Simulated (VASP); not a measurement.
Input of a VASP 6.6.1 run:

File INCAR:

```
SYSTEM = Cr
PREC = Accurate ; ENCUT = 520
EDIFF = 1E-7 ; ISMEAR = 0
SIGMA = 0.1 ; LREAL = .False.
LASPH = .True. ; NELM = 80
ALGO = Normal ; ISIF = 2
LWAVE = .False. ; LCHARG = .True.
GGA = PS ; LELF = .True.
LVHAR = .True. ; NBANDS = 19
```

The input KPOINTS:

```
Automatic mesh
0
Gamma
  14 14 14
  0 0 0
```

The input POSCAR:

```
Cr
1.0
    2.9831460502      0.0000000000      0.0000000000
    0.0000000000      2.9831460502      0.0000000000
    0.0000000000      0.0000000000      2.7270322517
Cr
2
Direct
    0.0000000000      0.0000000000      0.0000000000
    0.5000000000      0.5000000000      0.5000000000
```

Potentials or basis: VASP PAW PBE potentials, release 64 (Cr_pv).

The run is started by

```sh
$ cat potpaw_PBE.64/Cr_pv/POTCAR > POTCAR
$ mpirun -np 1 vasp_std > vasp.out
```

Q: Predict the band gap on the k mesh.

A: Zero (band 12 reaches 11.14 eV, above the bottom of band 13 at 9.48 eV).

Q: What does it give for the pressure?

A: -19.1 GPa.

Stress tensor (GPa, compression positive):
```
-28.38   0.00   0.00
  0.00 -28.38   0.00
  0.00   0.00  -0.60
```

Caveat: the cell differs from its parent crystal (biaxial strain in the a-b plane: +6.0 %, then relaxed in part); the PAW data sets were made with another functional, which shifts forces and pressure a little; the run has no spin polarisation. Spin polarisation is off, so any magnetic state and its effect on volume and gap are missing.

The PBEsol single point behind this (2 atoms in its input) took 51 s (wall time) on one MPI rank of Intel Xeon Platinum 8488C (Sapphire Rapids). The host was shared with other jobs.
